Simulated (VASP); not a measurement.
# MnO2 (P4_2/mnm) in VASP: further runs

Runs on MnO2. Level: r2SCAN. Tasks: single point.

Program: VASP 6.6.1. These are calculated values, not measurements. Logs are shortened: lines on timing, memory, paths and dates and some standing lists are left out, and cuts for length are marked.

## 1. The cell of the first run

It takes space group P4_2/mnm (No. 136, tetragonal). Conventional cell: a = 4.400 Å, b = 4.400 Å, c = 2.870 Å, α = 90.00°, β = 90.00°, γ = 90.00°. Within 2.5 Å of Mn (site symmetry mmm) lie 6 O at 1.89 Å. O (site symmetry m2m) has 3 Mn at 1.89 Å and 1 O at 2.45 Å within 2.5 Å.

## 2. Single point, r2SCAN, collinear spin, antiferromagnetic start

Contents of POSCAR:

```
MnO2
1.0
    4.4000000000      0.0000000000      0.0000000000
    0.0000000000      4.4000000000      0.0000000000
    0.0000000000      0.0000000000      2.8700000000
Mn O
2 4
Direct
    0.0000000000      0.0000000000      0.0000000000
    0.5000000000      0.5000000000      0.5000000000
    0.3030000000      0.3030000000      0.0000000000
    0.1970000000      0.8030000000      0.5000000000
    0.6970000000      0.6970000000      0.0000000000
    0.8030000000      0.1970000000      0.5000000000
```

Contents of INCAR.step1:

```
SYSTEM = MnO2
  ALGO = Normal
  EDIFF = 1E-5
  ENCUT = 660
  GGA = PE
  GGA_COMPAT = .False.
  ISMEAR = -1
  ISPIN = 2
  LASPH = .True.
  LCHARG = .False.
  LMAXMIX = 4
  LREAL = .False.
  LWAVE = .True.
  MAGMOM = 4.5 -4.5 0 0 0 0
  NBANDS = 38
  NELM = 200
  PREC = Accurate
  SIGMA = 0.03
```

Contents of INCAR.step2:

```
SYSTEM = MnO2
  ALGO = Normal
  EDIFF = 1E-6
  ENCUT = 660
  GGA_COMPAT = .False.
  ISIF = 2
  ISMEAR = -1
  ISPIN = 2
  ISTART = 1
  LASPH = .True.
  LCHARG = .False.
  LMAXMIX = 4
  LMIXTAU = .True.
  LORBIT = 11
  LREAL = .False.
  LWAVE = .False.
  MAGMOM = 4.5 -4.5 0 0 0 0
  METAGGA = R2SCAN
  NBANDS = 38
  NELM = 200
  PREC = Accurate
  SIGMA = 0.03
```

Contents of KPOINTS:

```
k-points
0
Gamma
  4 4 6
  0 0 0
```

Potentials or basis: VASP PAW PBE potentials, release 64 (Mn_pv, O).

The run is started by

```sh
> cat potpaw_PBE.64/Mn_pv/POTCAR potpaw_PBE.64/O/POTCAR > POTCAR
> cp INCAR.step1 INCAR
> mpirun -np 1 vasp_std > vasp.out
> cp INCAR.step2 INCAR
> mpirun -np 1 vasp_std > vasp.out
```

OUTCAR:

```text
SYSTEM = MnO2
   EDIFF = 1E-6
   ENCUT = 660
   ISIF = 2
   ISMEAR = -1
   ISPIN = 2
   ISTART = 1
   LASPH = .True.
   LORBIT = 11
   LREAL = .False.
   METAGGA = R2SCAN
   NELM = 200
   PREC = Accurate

 ion  position               nearest neighbor table
   1  0.000  0.000  0.000-   3 1.89   5 1.89   4 1.89   6 1.89   4 1.89   6 1.89
   2  0.500  0.500  0.500-   4 1.89   6 1.89   5 1.89   3 1.89   3 1.89   5 1.89
   3  0.303  0.303  0.000-   1 1.89   2 1.89   2 1.89
   4  0.197  0.803  0.500-   2 1.89   1 1.89   1 1.89
   5  0.697  0.697  0.000-   1 1.89   2 1.89   2 1.89
   6  0.803  0.197  0.500-   2 1.89   1 1.89   1 1.89

  LATTYP: Found a simple tetragonal cell.
 ALAT       =     4.4000000000
 C/A-ratio  =     0.6522727273

  Lattice vectors:

 A1 = (   4.4000000000,   0.0000000000,   0.0000000000)
 A2 = (   0.0000000000,   4.4000000000,   0.0000000000)
 A3 = (   0.0000000000,   0.0000000000,   2.8700000000)

Analysis of symmetry for initial positions (statically):
=====================================================================
 Subroutine PRICEL returns:
 Original cell was already a primitive cell.

 Routine SETGRP: Setting up the symmetry group for a
 simple tetragonal supercell.

 Subroutine GETGRP returns: Found 16 space group operations
 (whereof  8 operations were pure point group operations)
 out of a pool of 16 trial point group operations.

The static configuration has the point symmetry D_2h.
 The point group associated with its full space group is D_4h.

Analysis of symmetry for dynamics (positions and initial velocities):
=====================================================================
 Subroutine PRICEL returns:
 Original cell was already a primitive cell.

 Routine SETGRP: Setting up the symmetry group for a
 simple tetragonal supercell.

 Subroutine GETGRP returns: Found 16 space group operations
 (whereof  8 operations were pure point group operations)
 out of a pool of 16 trial point group operations.

The dynamic configuration has the point symmetry D_2h.
 The point group associated with its full space group is D_4h.

Analysis of structural, dynamic, and magnetic symmetry:
=====================================================================
 Subroutine PRICEL returns:
 Original cell was already a primitive cell.

 Routine SETGRP: Setting up the symmetry group for a
 simple tetragonal supercell.

 Subroutine GETGRP returns: Found 16 space group operations
 (whereof  8 operations were pure point group operations)
 out of a pool of 16 trial point group operations.

The overall configuration has the point symmetry D_2h.
 The point group associated with its full space group is D_4h.

 Subroutine INISYM returns: Found 16 space group operations
 (whereof  8 operations are pure point group operations),
 and found     1 'primitive' translations

----------------------------------------------------------------------------------------

                                     Primitive cell

  volume of cell :      55.5632

  direct lattice vectors                    reciprocal lattice vectors
     4.400000000  0.000000000  0.000000000     0.227272727  0.000000000  0.000000000
     0.000000000  4.400000000  0.000000000     0.000000000  0.227272727  0.000000000
     0.000000000  0.000000000  2.870000000     0.000000000  0.000000000  0.348432056

  length of vectors
     4.400000000  4.400000000  2.870000000     0.227272727  0.227272727  0.348432056

  position of ions in fractional coordinates (direct lattice)
     0.000000000  0.000000000  0.000000000
     0.500000000  0.500000000  0.500000000
     0.303000000  0.303000000  0.000000000
     0.197000000  0.803000000  0.500000000
     0.697000000  0.697000000  0.000000000
     0.803000000  0.197000000  0.500000000

  ion indices of the primitive-cell ions
   primitive index   ion index
                 1           1
                 2           2
                 3           3
                 4           4
                 5           5
                 6           6

----------------------------------------------------------------------------------------

 KPOINTS: k-points
[... 47 lines left out ...]
  0.500000  0.250000  0.500000      4.000000
  0.500000  0.500000  0.500000      1.000000
   k-points           NKPTS =     24   k-points in BZ     NKDIM =     24   number of bands    NBANDS=     38
   number of dos      NEDOS =    301   number of ions     NIONS =      6
   total plane-waves  NPLWV =  38400
   dimension x,y,z NGX =    40 NGY =   40 NGZ =   24
   dimension x,y,z NGXF=    80 NGYF=   80 NGZF=   48
   ions per type =               2   4
   NGX,Y,Z   is equivalent  to a cutoff of  15.11, 15.11, 13.90 a.u.
   NGXF,Y,Z  is equivalent  to a cutoff of  30.23, 30.23, 27.80 a.u.
 SYSTEM =  MnO2
   PREC   = accura    normal or accurate (medium, high low for compatibility)
   ISTART =      1    job   : 0-new  1-cont  2-samecut
   ICHARG =      0    charge: 1-file 2-atom 10-const
   ISPIN  =      2    spin polarized calculation?
   LNONCOLLINEAR =      F non collinear calculations
   LSORBIT =      F    spin-orbit coupling
   LASPH  =      T    aspherical Exc in radial PAW
   ENCUT  =  660.0 eV  48.51 Ry    6.96 a.u.   9.22  9.22  6.01*2*pi/ulx,y,z
   NELM   =    200;   NELMIN=  2; NELMDL=  0     # of ELM steps
   EDIFF  = 0.1E-05   stopping-criterion for ELM
   LREAL  =      F    real-space projection
   EDIFFG = 0.1E-04   stopping-criterion for IOM
   NSW    =      0    number of steps for IOM
   IBRION =     -1    ionic relax: 0-MD 1-quasi-New 2-CG
   NFREE  =      0    steps in history (QN), initial steepest desc. (CG)
   ISIF   =      2    stress and relaxation
   ISYM   =      2    0-nonsym 1-usesym 2-fastsym
   POTIM  = 0.5000    time-step for ionic-motion
   TEBEG  =    0.0;   TEEND  =   0.0 temperature during run
   PSTRESS=    0.0 pullay stress
   NELECT =      50.0000    total number of electrons
   NUPDOWN=      -1.0000    fix difference up-down
   EMIN   =  10.00;   EMAX   =-10.00  energy-range for DOS
   EFERMI =   0.00;   METHOD = LEGACY
   ISMEAR =    -1;   SIGMA  =   0.03  broadening in eV -4-tet -1-fermi 0-gaus
   EFERMI_NEDOS =   21; number of points for ismear=-14 and -15
   IALGO  =     38    algorithm
   IMIX   =      4    mixing-type and parameters
     AMIX     =   0.40;   BMIX     =  1.00
     AMIX_MAG =   1.60;   BMIX_MAG =  1.00
  volume/ion in A,a.u.               =       9.26        62.49
  Fermi-wavevector in a.u.,A,eV,Ry     =   1.580529  2.986766 33.988324  2.498071
  Thomas-Fermi vector in A             =   2.680743
   LORBIT       =     11    0 simple, 1 ext, 2 COOP (PROOUT), +10 PAW based schemes
   METAGGA = R2SCAN    functional components
   LHFCALC =     F    Hartree Fock is set to
   AEXX    =    0.0000 exact exchange contribution
   IVDW    =     0    specifies the selected vdW correction
   LEPSILON=     F    determine dielectric tensor
   LRPA    =     F    only Hartree local field effects (RPA)
 spin polarized calculation
  energy-cutoff  :      660.00
  volume of cell :       55.56
 maximum number of plane-waves:      2164
 NGX is ok and might be reduce to    40

 number of electron      50.0000009 magnetization       0.0000000

 number of electron      50.0000009 magnetization      -0.0000000

 Free energy of the ion-electron system (eV)
  ---------------------------------------------------
  ext. energy  EPLUGINS =         0.00000000
  ---------------------------------------------------
  free energy    TOTEN  =       -65.51936478 eV

  energy without entropy =      -65.51931425  energy(sigma->0) =      -65.51933951

 E-fermi :   4.9899     XC(G=0): -12.8646

 val. band max:        4.8375870363   @ k =   0.5000   0.5000   0.0000
 cond. band min:       5.1624753764   @ k =   0.5000   0.5000   0.0000
 fundamental gap:      0.3248883401
 Fermi energy:         4.9898635588

 spin component 1

 k-point     1 :       0.0000    0.0000    0.0000
  band No.  band energies     occupation
      1     -47.9439      1.00000
      2     -47.8779      1.00000
      3     -47.8105      1.00000
      4     -44.0534      1.00000
      5     -44.0031      1.00000
      6     -43.9864      1.00000
[... 949 lines left out ...]
     36      19.4021      0.00000
     37      21.2865      0.00000
 Fermi energy:         4.9898635588

 spin component 2

 k-point     1 :       0.0000    0.0000    0.0000
  band No.  band energies     occupation
      1     -47.9439      1.00000
      2     -47.8779      1.00000
      3     -47.8105      1.00000
      4     -44.0534      1.00000
      5     -44.0031      1.00000
      6     -43.9864      1.00000
[... 949 lines left out ...]
     36      19.4021      0.00000
     37      21.2865      0.00000
 [bands above 37 left out]

------------------------ aborting loop because EDIFF is reached ----------------------------------------

  FORCE on cell =-STRESS in cart. coord.  units (eV):
  Direction    XX          YY          ZZ          XY          YZ          ZX
  --------------------------------------------------------------------------------------
  -------------------------------------------------------------------------------------
  Total       -0.8807511     -0.8807511     -1.1809549      0.0000000      0.0000000      0.0000000
  in kB      -25.3966558    -25.3966558    -34.0531005      0.0000000      0.0000000      0.0000000
  external PRESSURE =     -28.2821374 kB  Pullay stress =       0.0000000 kB

 VOLUME and BASIS-vectors are now :
 -----------------------------------------------------------------------------
  energy-cutoff  :      660.00
  volume of cell :       55.56
      direct lattice vectors                 reciprocal lattice vectors
     4.400000000  0.000000000  0.000000000     0.227272727  0.000000000  0.000000000
     0.000000000  4.400000000  0.000000000     0.000000000  0.227272727  0.000000000
     0.000000000  0.000000000  2.870000000     0.000000000  0.000000000  0.348432056

 POSITION                                       TOTAL-FORCE (eV/Angst)
 -----------------------------------------------------------------------------------
      0.00000      0.00000      0.00000         0.000000      0.000000      0.000000
      2.20000      2.20000      1.43500         0.000000      0.000000      0.000000
      1.33320      1.33320      0.00000         0.232739      0.232739      0.000000
      0.86680      3.53320      1.43500        -0.232739      0.232739      0.000000
      3.06680      3.06680      0.00000        -0.232739     -0.232739      0.000000
      3.53320      0.86680      1.43500         0.232739     -0.232739      0.000000
 -----------------------------------------------------------------------------------
    total drift:                                0.000000     -0.000000     -0.000000

  FREE ENERGIE OF THE ION-ELECTRON SYSTEM (eV)
  ---------------------------------------------------
  free  energy   TOTEN  =       -65.5193647785 eV

  energy  without entropy=      -65.5193142496  energy(sigma->0) =      -65.51933951

 total charge

# of ion       s       p       d       tot
------------------------------------------
    1        0.380   6.464   4.831  11.675
    2        0.380   6.464   4.831  11.675
    3        1.569   3.498   0.000   5.067
    4        1.569   3.498   0.000   5.067
    5        1.569   3.498   0.000   5.067
    6        1.569   3.498   0.000   5.067
--------------------------------------------------
tot          7.036  26.922   9.662  43.620

 magnetization (x)

# of ion       s       p       d       tot
------------------------------------------
    1        0.011   0.022   2.677   2.710
    2       -0.011  -0.022  -2.677  -2.710
    3       -0.002  -0.035   0.000  -0.037
    4        0.002   0.035   0.000   0.037
    5       -0.002  -0.035   0.000  -0.037
    6        0.002   0.035   0.000   0.037
--------------------------------------------------
tot          0.000   0.000   0.000   0.000
```

Wall time 7.7 min (1 thread of AMD EPYC 9755, shared host); peak memory 0.27 GiB.

Results:

- Free energy: -65.5194 eV
- Pressure: -2.8 GPa
- Largest force: 0.329 eV/Å
- Band gap on the k mesh: 0.32 eV
- Net moment: 0.00 μB per cell
- Site moments: Mn +2.71, -2.71; O -0.04, +0.04 (each value once) μB
- Valence electrons inside the program's atomic spheres: Mn 11.68; O 5.07

Forces in eV/Å, atoms in the order of the input:
```
Mn   0.000  0.000  0.000
Mn   0.000  0.000  0.000
O    0.233  0.233  0.000
O   -0.233  0.233  0.000
O   -0.233 -0.233  0.000
O    0.233 -0.233  0.000
```

Caveat: the PAW data sets were made with another functional, which shifts forces and pressure a little.

## 3. Single point, r2SCAN, collinear spin

POSCAR is that of step 2.

Contents of INCAR.step1:

```
SYSTEM = MnO2
ALGO = Normal
EDIFF = 1E-5
ENCUT = 660
GGA = PE
GGA_COMPAT = .False.
ISMEAR = -1
ISPIN = 2
LASPH = .True.
LCHARG = .False.
LMAXMIX = 4
LREAL = .False.
LWAVE = .True.
MAGMOM = 4.5 0 0 0 0 0
NBANDS = 38
NELM = 200
PREC = Accurate
SIGMA = 0.03
```

Contents of INCAR.step2:

```
SYSTEM = MnO2
ALGO = Normal
EDIFF = 1E-6
ENCUT = 660
GGA_COMPAT = .False.
ISIF = 2
ISMEAR = -1
ISPIN = 2
ISTART = 1
LASPH = .True.
LCHARG = .False.
LMAXMIX = 4
LMIXTAU = .True.
LORBIT = 11
LREAL = .False.
LWAVE = .False.
MAGMOM = 4.5 0 0 0 0 0
METAGGA = R2SCAN
NBANDS = 38
NELM = 200
PREC = Accurate
SIGMA = 0.03
```

KPOINTS is that of step 2.

Potentials or basis: VASP PAW PBE potentials, release 64 (Mn_pv, O).

The run is started by

```sh
> cat potpaw_PBE.64/Mn_pv/POTCAR potpaw_PBE.64/O/POTCAR > POTCAR
> cp INCAR.step1 INCAR
> mpirun -np 1 vasp_std > vasp.out
> cp INCAR.step2 INCAR
> mpirun -np 1 vasp_std > vasp.out
```

Run time: 17 min. Hardware: 1 thread of AMD EPYC 9755, shared host; peak memory 0.28 GiB.

Results (log left out):

| Property | Result |
| --- | --- |
| Free energy | -64.1866 eV |
| Pressure | -5.4 GPa |
| Largest force | 0.832 eV/Å |
| Net moment | -3.14 μB per cell |
| Site moments | Mn -2.75, -0.31; O -0.01, +0.01 (each value once) μB |
| Valence electrons inside the program's atomic spheres | Mn 11.69, 11.73; O 5.05, 5.06 (each value once) |

Forces in eV/Å, atoms in the order of the input:
```
Mn   0.000  0.000  0.000
Mn   0.000  0.000  0.000
O    0.588  0.588  0.000
O   -0.051  0.051  0.000
O   -0.588 -0.588  0.000
O    0.051 -0.051  0.000
```

Stress tensor (GPa, compression positive):
```
-4.97  0.07  0.00
 0.07 -4.97  0.00
 0.00  0.00 -6.34
```

Levels at points of the mesh, in eV from the Fermi level:
Spin up:
| k point | band 20 | band 21 | band 22 | band 23 | band 24 | band 25 | band 26 | band 27 |
| --- | --- | --- | --- | --- | --- | --- | --- | --- |
| (0.00, 0.00, 0.00) | -1.36 | -1.29 | -1.22 | -0.76 | -0.59 | 0.24 | 0.78 | 0.90 |
| (0.50, 0.00, 0.00) | -3.06 | -1.68 | -1.63 | -0.30 | -0.13 | 0.78 | 1.34 | 1.70 |
| (0.50, 0.50, 0.00) | -2.74 | -2.32 | -2.31 | -0.74 | 0.18 | 0.34 | 0.62 | 0.91 |
| (0.00, 0.00, 0.50) | -3.61 | -2.95 | -2.65 | -0.61 | 0.89 | 1.05 | 1.78 | 1.79 |
| (0.50, 0.00, 0.50) | -3.45 | -2.12 | -1.93 | -1.35 | -0.21 | 1.06 | 1.40 | 1.93 |
| (0.50, 0.50, 0.50) | -2.39 | -1.91 | -1.66 | -0.66 | 0.27 | 1.09 | 1.47 | 1.85 |
Spin down:
```csv
k point,band 24,band 25,band 26,band 27,band 28,band 29,band 30,band 31
"(0.00, 0.00, 0.00)",-1.40,-1.35,-1.18,-0.77,0.22,1.36,2.93,3.52
"(0.50, 0.00, 0.00)",-1.86,-1.63,-1.17,-0.33,1.20,2.28,2.56,3.05
"(0.50, 0.50, 0.00)",-2.40,-2.30,-1.17,-0.41,1.58,1.61,2.30,2.90
"(0.00, 0.00, 0.50)",-1.77,-1.55,-0.62,0.70,0.80,1.39,1.81,2.08
"(0.50, 0.00, 0.50)",-2.10,-1.91,-1.69,0.47,0.49,0.90,1.07,3.78
"(0.50, 0.50, 0.50)",-1.77,-1.32,-1.13,0.05,0.51,1.84,2.07,2.70
```

Caveat: the k points lie up to 0.36 Å⁻¹ apart; the PAW data sets were made with another functional, which shifts forces and pressure a little; semilocal functionals often make such compounds metallic where correlation or magnetic order opens a gap, which also shifts bond lengths. With open d or f shells a metallic result of r2SCAN can be an artefact of self-interaction; +U or a hybrid may open a gap.
